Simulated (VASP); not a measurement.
Write the native input for VASP 6.6.1 that does the following.

```
Task                   : single point
Functional             : PBE
Potentials or basis    : VASP PAW PBE potentials, release 64 (Zn, Si, N)
Cutoff                 : 600 eV
k mesh                 : 6 × 6 × 4
Occupations            : gaussian, width 0.1 eV
Spin                   : no spin polarisation
Dipole correction      : no
Further INCAR settings : ALGO = Normal; EDIFF = 1e-06; NBANDS = 27
```

The structure of Zn2SiN2 lies in POSCAR:

```
Zn2SiN2
1.0
    4.1052108200      0.0000000000      0.0000000000
   -2.0526054100      3.5552168600      0.0000000000
    0.0000000000      0.0000000000      4.8041709500
Zn Si N
2 1 2
Direct
    0.3333333300      0.6666666700      0.5000000000
    0.6666666700      0.3333333300      0.5000000000
    0.0000000000      0.0000000000      0.5000000000
    0.3333333300      0.6666666700      0.0000000000
    0.6666666700      0.3333333300      0.0000000000
```

The cell was generated, and may not be a known phase.

These files were run (other wordings do the same):

INCAR

```
PREC = Accurate
ENCUT = 600
EDIFF = 1E-6
ISMEAR = 0
SIGMA = 0.1
LREAL = F
LASPH = T
NELM = 120
ALGO = Normal
ISIF = 2
LWAVE = F
LCHARG = F
GGA = PE
NBANDS = 27
GGA_COMPAT = F
```

KPOINTS

```
regular mesh
0
Gamma
  6 6 4
```

Potentials or basis: VASP PAW PBE potentials, release 64 (Zn, Si, N).

Launch:

```sh
$ cat potpaw_PBE.64/Zn/POTCAR potpaw_PBE.64/Si/POTCAR potpaw_PBE.64/N/POTCAR > POTCAR
$ mpirun -np 1 vasp_std > vasp.out
```

It gave:

| Property | Result |
| --- | --- |
| Pressure | 2.0 GPa |
| Band gap on the k mesh | zero (bands 19 and 20 overlap by 0.82 eV) |

Caveat: the stress differs along the axes, from -16 to 11 GPa.

Wall time 98 s on 1 thread of Intel Xeon 8259CL, on a shared host, peak memory 0.24 GiB.
